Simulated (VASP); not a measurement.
Set up this calculation in VASP 6.6.1, as the native input.

```yaml
Task: single point
Functional: LDA
Potentials_or_basis: VASP PAW LDA potentials, release 64 (Y_sv, Zr_sv)
Cutoff: 500 eV
k_mesh: 18 × 18 × 10
Occupations: gaussian, width 0.15 eV
Spin: no spin polarisation
Dipole_correction: no
Further_INCAR_settings: ALGO = Normal; EDIFF = 1e-06; NBANDS = 18
```

The structure of YZr lies in POSCAR:

```
YZr
1.0
    3.4235833799      0.0000000000      0.0000000000
   -1.7117916900      2.9649101790      0.0000000000
    0.0000000000      0.0000000000      5.5376516750
Y Zr
1 1
Direct
    0.6666666667      0.3333333333      0.5000000000
    0.3333333333      0.6666666667      0.0000000000
```

This cell differs from its parent crystal: strain +0.0250 x Voigt [0, 0, 1, 0, 0, 0].

The input as run:

INCAR

```
  PREC = Accurate
  ENCUT = 500
  EDIFF = 1E-6
  ISMEAR = 0
  SIGMA = 0.15
  LREAL = False
  LASPH = True
  NELM = 120
  ALGO = Normal
  ISIF = 2
  LWAVE = False
  LCHARG = False
  NBANDS = 18
  GGA_COMPAT = False
```

KPOINTS

```
Automatic mesh
0
Gamma
  18 18 10
```

Potentials or basis: VASP PAW LDA potentials, release 64 (Y_sv, Zr_sv).

Run with:

```sh
$ cat potpaw_LDA.64/Y_sv/POTCAR potpaw_LDA.64/Zr_sv/POTCAR > POTCAR
$ mpirun -np 1 vasp_std > vasp.out
```

Results of the run:

The pressure is -6.6 GPa. The band gap on the k mesh is zero (an odd number of electrons rules out a gap without spin polarisation).

Caveat: the cell differs from its parent crystal (strain +0.0250 x Voigt [0, 0, 1, 0, 0, 0]); the cell stands under tension.

Wall time 5.4 min on 1 thread of Intel Xeon 8259CL, with other jobs on the host, peak memory 0.37 GiB.
